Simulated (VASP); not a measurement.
# Li (Fm-3m) in VASP: further runs, part 2 of 2

VASP 6.6.1. Earlier steps stand in the parts before.

## 3. Single point, PBEsol

This run uses another cell than the first one, of 16.07 Å³/atom.

INCAR

```
PREC     = Accurate       # precision mode
ENCUT    = 750            # plane-wave cutoff, eV
EDIFF    = 1E-6           # SCF threshold, eV
ISMEAR   = 0              # smearing method
SIGMA    = 0.1            # smearing width, eV
LREAL    = False          # projectors in reciprocal space
LASPH    = True           # aspherical terms in the spheres
NELM     = 120            # most SCF steps
ALGO     = Normal         # electronic algorithm
ISIF     = 2              # what is computed and relaxed
LWAVE    = False          # write WAVECAR
LCHARG   = True           # write CHGCAR
GGA      = PS             # functional
LELF     = True           # ELF
LVHAR    = True         
NBANDS   = 8              # bands
GGA_COMPAT= False
```

KPOINTS

```
Automatic mesh
0
Gamma
  18 18 18
```

POSCAR

```
Li
1.0
    0.0000000000      2.0030268167      2.0030268167
    2.0030268167      0.0000000000      2.0030268167
    2.0030268167      2.0030268167      0.0000000000
Li
1
Direct
    0.0000000000      0.0000000000      0.0000000000
```

Potentials or basis: VASP PAW PBE potentials, release 64 (Li_sv).

Started as:

```sh
cat potpaw_PBE.64/Li_sv/POTCAR > POTCAR
mpirun -np 1 vasp_std > vasp.out
```

OUTCAR:

```text
PREC = Accurate
   ENCUT = 750
   EDIFF = 1E-6
   ISMEAR = 0
   LREAL = False
   LASPH = True
   NELM = 120
   ISIF = 2
   GGA = PS

 ion  position               nearest neighbor table
   1  0.000  0.000  0.000-

  LATTYP: Found a face centered cubic cell.
 ALAT       =     4.0060536334

  Lattice vectors:

 A1 = (   0.0000000000,   2.0030268167,   2.0030268167)
 A2 = (   2.0030268167,   0.0000000000,   2.0030268167)
 A3 = (   2.0030268167,   2.0030268167,   0.0000000000)

[... 442 lines left out ...]
      8      23.4730      0.00000

 [... further k-points ...]

------------------------ aborting loop because EDIFF is reached ----------------------------------------

  FORCE on cell =-STRESS in cart. coord.  units (eV):
  Direction    XX          YY          ZZ          XY          YZ          ZX
  --------------------------------------------------------------------------------------
  -------------------------------------------------------------------------------------
  Total        0.4364939      0.4364939      0.4364939      0.0000000     -0.0000000     -0.0000000
  in kB       43.5109455     43.5109455     43.5109455      0.0000000     -0.0000000     -0.0000000
  external PRESSURE =      43.5109455 kB  Pullay stress =       0.0000000 kB

 VOLUME and BASIS-vectors are now :
 -----------------------------------------------------------------------------
  energy-cutoff  :      750.00
  volume of cell :       16.07
      direct lattice vectors                 reciprocal lattice vectors
     0.000000000  2.003026817  2.003026817    -0.249622220  0.249622220  0.249622220
     2.003026817  0.000000000  2.003026817     0.249622220 -0.249622220  0.249622220
     2.003026817  2.003026817  0.000000000     0.249622220  0.249622220 -0.249622220

 POSITION                                       TOTAL-FORCE (eV/Angst)
 -----------------------------------------------------------------------------------
      0.00000      0.00000      0.00000         0.000000      0.000000      0.000000
 -----------------------------------------------------------------------------------
    total drift:                               -0.000000     -0.000000     -0.000000

  FREE ENERGIE OF THE ION-ELECTRON SYSTEM (eV)
  ---------------------------------------------------
  free  energy   TOTEN  =        -1.9219941363 eV

  energy  without entropy=       -1.9206035012  energy(sigma->0) =       -1.92129882
```

stdout:

```text
POSCAR found type information on POSCAR Li
 POSCAR found :  1 types and       1 ions
 scaLAPACK will be used
 -----------------------------------------------------------------------------
|                                                                             |
|                                                                             |
|     You enforced a specific xc type in the INCAR file but a different       |
|     I HOPE YOU KNOW WHAT YOU ARE DOING!                                     |
|                                                                             |
 -----------------------------------------------------------------------------

 LDA part: xc-table for (Slater+PW92), standard interpolation
 POSCAR, INCAR and KPOINTS ok, starting setup
 FFT: planning ... GRIDC
 FFT: planning ... GRID_SOFT
 FFT: planning ... GRID
 WAVECAR not read
 entering main loop
```

Wall time 45 s (1 thread of Intel Xeon 8481C, shared host); peak memory 0.17 GiB.

What came out:

```
Free energy            : -1.9220 eV
Pressure               : 4.4 GPa
Band gap on the k mesh : zero (an odd number of electrons rules out a gap without spin polarisation)
```

Levels at points of the mesh, in eV from the Fermi level:
```
           k point  band 1  band 2  band 3  band 4  band 5  band 6
(0.00, 0.00, 0.00)  -45.53   -3.84   16.88   16.88   16.88   21.15
(0.50, 0.00, 0.00)  -45.49   -0.13    3.77   14.84   14.84   19.19
(0.50, 0.50, 0.00)  -45.47    1.71    5.61    9.84    9.84   12.25
```

Caveat: the cell stands under pressure; the PAW data sets were made with another functional, which shifts forces and pressure a little.

## 4. Relaxation of cell and atoms, PBEsol, target pressure 15 GPa, at which the enthalpy is minimised

This run uses another cell than the first one, of 12.39 Å³/atom.

INCAR

```
  PREC = Accurate
  ENCUT = 750
  EDIFF = 1E-7
  ISMEAR = 0
  SIGMA = 0.1
  LREAL = F
  LASPH = T
  NELM = 120
  ALGO = Normal
  ISIF = 3
  LWAVE = F
  LCHARG = F
  GGA = PS
  IBRION = 2
  NSW = 70
  EDIFFG = -0.004
  PSTRESS = 150.0
  GGA_COMPAT = F
  NELMIN = 4
```

KPOINTS

```
regular mesh
0
Gamma
  18 18 18
```

POSCAR

```
Li
1.0
    0.0000000000      1.8366870255      1.8366870255
    1.8366870255      0.0000000000      1.8366870255
    1.8366870255      1.8366870255      0.0000000000
Li
1
Direct
    0.0000000000      0.0000000000      0.0000000000
```

Potentials or basis: VASP PAW PBE potentials, release 64 (Li_sv).

Started as:

```sh
cat potpaw_PBE.64/Li_sv/POTCAR > POTCAR
mpirun -np 1 vasp_std > vasp.out
```

OUTCAR:

```text
PREC = Accurate
   ENCUT = 750
   EDIFF = 1E-7
   ISMEAR = 0
   LREAL = F
   LASPH = T
   NELM = 120
   ISIF = 3
   GGA = PS
   IBRION = 2
   NSW = 70
   EDIFFG = -0.004
   PSTRESS = 150.0
   NELMIN = 4

 ion  position               nearest neighbor table
   1  0.000  0.000  0.000-

  LATTYP: Found a face centered cubic cell.
 ALAT       =     3.6733740510

  Lattice vectors:

 A1 = (   0.0000000000,   1.8366870255,   1.8366870255)
 A2 = (   1.8366870255,   0.0000000000,   1.8366870255)
 A3 = (   1.8366870255,   1.8366870255,   0.0000000000)

Analysis of symmetry for initial positions (statically):
=====================================================================
[... 250 lines left out ...]
  ---------------------------------------------------
  free energy    TOTEN  =        -1.71076640 eV

  energy without entropy =       -1.70916617  energy(sigma->0) =       -1.70996628

 E-fermi :   2.3169     XC(G=0):  -8.3538

 val. band max:        2.3115791270   @ k =  -0.4444   0.1111   0.0556
 cond. band min:       2.3385759244   @ k =   0.4444   0.2778   0.0000
 fundamental gap:      0.0269967974
 Fermi energy:         2.3169188999

 k-point     1 :       0.0000    0.0000    0.0000
  band No.  band energies     occupation
      1     -42.8853      2.00000
      2      -1.7193      2.00000
      3      22.5316      0.00000
      4      22.5316      0.00000
      5      22.5316      0.00000
[... 177 lines left out ...]
 k-point    24 :      -0.2222    0.0556    0.0000
  band No.  band energies     occupation
      1     -42.8269      2.00000
      2      -0.5130      2.00000
      3      13.9883      0.00000
      4      19.4349      0.00000
      5      21.6800      0.00000

 [... further k-points ...]

------------------------ aborting loop because EDIFF is reached ----------------------------------------

  FORCE on cell =-STRESS in cart. coord.  units (eV):
  Direction    XX          YY          ZZ          XY          YZ          ZX
  --------------------------------------------------------------------------------------
  -------------------------------------------------------------------------------------
  Total        1.1550563      1.1550563      1.1550563     -0.0000000      0.0000000     -0.0000000
  in kB      150.1120957    150.1120957    150.1120957     -0.0000000      0.0000000     -0.0000000
  external PRESSURE =       0.1120957 kB  Pullay stress =     150.0000000 kB
[... 20 lines left out ...]
  energy  without entropy=       -1.7091661740  energy(sigma->0) =       -1.70996628

  enthalpy is  TOTEN    =        -0.5565726414 eV   P V=        1.1541937539

 reached required accuracy - stopping structural energy minimisation
```

Run time: 12 s. Hardware: 1 thread of Intel Xeon 8481C, shared host; peak memory 0.14 GiB.

Results:

| Property | Result |
| --- | --- |
| Free energy | -1.7108 eV |
| Relaxed volume | 12.33 Å³/atom |
| Relaxed cell | a = 2.593 Å, b = 2.593 Å, c = 2.593 Å, α = 60.00°, β = 60.00°, γ = 60.00° |
| Space group after relaxing (to 0.1 Å) | Fm-3m (No. 225) |
| Energy change on relaxing (the run minimises the enthalpy) | +5.9 meV/atom |
| Ionic steps | 3 |
| Pressure after relaxing | 15.0 GPa |
| Band gap on the k mesh | zero (an odd number of electrons rules out a gap without spin polarisation) |

The path:
```csv
step,energy change (eV),largest force (eV/Å),pressure (GPa),volume (Å³)
1,0.0000,0.0000,14.72,12.39
2,0.0036,0.0000,14.90,12.35
3,0.0059,0.0000,15.01,12.33
```

Final structure:
```yaml
crystal:
  lattice:
    - [0.00000, 1.83354, 1.83354]
    - [1.83354, 0.00000, 1.83354]
    - [1.83354, 1.83354, 0.00000]
  atoms:
    - { symbol: Li, position: [0.00000, 0.00000, 0.00000] }
```

Levels at points of the mesh, in eV from the Fermi level:
```tsv
k point	band 1	band 2	band 3	band 4	band 5
(0.00, 0.00, 0.00)	-45.20	-4.04	20.21	20.21	20.21
(0.50, 0.00, 0.00)	-45.08	-0.28	5.03	17.77	17.77
(0.50, 0.50, 0.00)	-45.05	1.95	6.85	11.72	11.72
```

Caveat: the cell is relaxed towards a set pressure, so the run minimises the enthalpy, not the energy; the PAW data sets were made with another functional, which shifts forces and pressure a little.

## 5. Summary

```tsv
task	cell	k mesh	gap on the mesh (eV)	pressure (GPa)
single point	a = 3.114 Å, angles 60.0°, 1 atom	8 × 8 × 8	none	-0.7
single point	a = 2.833 Å, angles 60.0°, 1 atom	18 × 18 × 18	none	4.4
relaxation of cell and atoms	relaxed to 15 GPa from a = 2.597 Å, angles 60.0°, 1 atom	18 × 18 × 18	none	15.0
```

Alike in all rows: level PBEsol; potentials or basis VASP PAW PBE potentials, release 64 (Li_sv); no spin polarisation; cutoff (eV) 750; smearing gaussian 0.1 eV.

Caveats: the PAW data sets were made with another functional, which shifts forces and pressure a little; the cell stands under pressure (at least some runs); the cell is relaxed towards a set pressure, so the run minimises the enthalpy, not the energy (at least some runs).

Total energies depend on the potentials used, so only differences within one code and one set of settings carry meaning.

The gap in the log of VASP goes by the Fermi energy; the results here count the filled bands.